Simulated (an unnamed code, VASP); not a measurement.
# Sn3Cl: VASP beside the unnamed code

File INCAR:

```
PREC = Accurate
ENCUT = 520
EDIFF = 1E-6
ISMEAR = 0
SIGMA = 0.1
LREAL = False
LASPH = True
NELM = 100
ALGO = Normal
ISIF = 2
LWAVE = False
LCHARG = True
GGA = PE
LELF = True
LVHAR = True
NBANDS = 32
```

The input KPOINTS:

```
regular mesh
0
Gamma
  4 4 4
```

Contents of POSCAR:

```
Sn3Cl
1.0
    4.6527424246      0.0000000000      0.0000000000
    0.0000000000      4.6527424246      0.0000000000
    0.0000000000      0.0000000000      4.6527424246
Sn Cl
3 1
Direct
    0.0000000000      0.5000000000      0.5000000000
    0.5000000000      0.0000000000      0.5000000000
    0.5000000000      0.5000000000      0.0000000000
    0.0000000000      0.0000000000      0.0000000000
```

Input for the unnamed code:

```yaml
crystal:
  lattice:
    - [4.6527424246, 0.0, 0.0]
    - [0.0, 4.6527424246, 0.0]
    - [0.0, 0.0, 4.6527424246]
  atoms:
    - { symbol: Sn, position: [0.0, 0.5, 0.5] }
    - { symbol: Sn, position: [0.5, 0.0, 0.5] }
    - { symbol: Sn, position: [0.5, 0.5, 0.0] }
    - { symbol: Cl, position: [0.0, 0.0, 0.0] }
basis:
  ecutwfc: 420
kpoints:
  mp_grid: { grid: [4, 4, 4] }
hamiltonian:
  xc: pbe
scf:
  occupations: { method: gaussian, width: 0.1 }
  lower_state_search: "off"
output:
  forces: true
  stress: true
  eigenvalues: true
```

Alike in both runs: task single point; functional PBE; k mesh 4 × 4 × 4; occupations gaussian, width 0.1 eV; no spin polarisation.

```csv
,VASP,unnamed code
version,VASP 6.6.1,unnamed code
potentials or method,"VASP PAW PBE potentials, release 64 (Sn_d, Cl)","scalar-relativistic, plane waves, PAW"
plane-wave cutoff (eV),520,420
valence electrons in the cell,49,49
```

|  | VASP | unnamed code | unnamed code less VASP |
| --- | --- | --- | --- |
| gap on the k mesh at the Fermi level (eV) | none | none | - |
| pressure (GPa) | 3.9 | 3.9 | +0.05 |

A gap of «none» marks a metal or a gap that the smearing closes.

How long it took:

- unnamed code: 1.6 s of wall time on 1 thread of an Intel Xeon Platinum 8488C (Sapphire Rapids), started by `dft run input.yaml --threads 1 --pin off --max-ram 2560MiB --backend cpu --events-out ev --progress --plain --runs-dir out`.

Each time is that of a single run on a host shared with other jobs, which can slow it. A run may also have computed things that aren't shown. The unnamed code was a development build.
